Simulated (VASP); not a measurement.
Write the native input for VASP 6.6.1 that does the following.

```yaml
Task: single point
Functional: PBEsol
Potentials_or_basis: VASP PAW PBE potentials, release 64 (Ti_sv)
Cutoff: 500 eV
k_mesh: 6 × 6 × 6
Occupations: gaussian, width 0.1 eV
Spin: no spin polarisation
Dipole_correction: no
Further_INCAR_settings: ALGO = Normal; EDIFF = 1e-06; NBANDS = 25
```

The structure of Ti lies in POSCAR:

```
Ti
1.0
    4.6000000000      0.0000000000      0.0000000000
   -2.3000000000      3.9837168574      0.0000000000
    0.0000000000      0.0000000000      2.8200000000
Ti
3
Direct
    0.0000000000      0.0000000000      0.0000000000
    0.3333333333      0.6666666667      0.5000000000
    0.6666666667      0.3333333333      0.5000000000
```

This isn't the form of Ti at room conditions, which is hcp.

The input as run:

INCAR

```
SYSTEM = Ti
ALGO = Normal
EDIFF = 1E-6
ENCUT = 500
GGA = PS
GGA_COMPAT = .FALSE.
ISIF = 2
ISMEAR = 0
LASPH = .TRUE.
LCHARG = .FALSE.
LREAL = .FALSE.
LWAVE = .FALSE.
NBANDS = 25
NELM = 120
PREC = Accurate
SIGMA = 0.1
```

KPOINTS

```
k-points
0
G
  6 6 6
  0 0 0
```

Potentials or basis: VASP PAW PBE potentials, release 64 (Ti_sv).

Command:

```sh
$ cat potpaw_PBE.64/Ti_sv/POTCAR > POTCAR
$ mpirun -np 1 vasp_std > vasp.out
```

It gave:

```json
{
  "Pressure": "-5.0 GPa",
  "Band gap on the k mesh": "zero (bands 18 and 19 overlap by 0.20 eV)"
}
```

Caveat: the k points lie up to 0.37 Å⁻¹ apart; the PAW data sets were made with another functional, which shifts forces and pressure a little.

It took 40 s on 1 thread of Intel(R) Xeon(R) Processor (Emerald Rapids), on a shared host, peak memory 0.18 GiB.
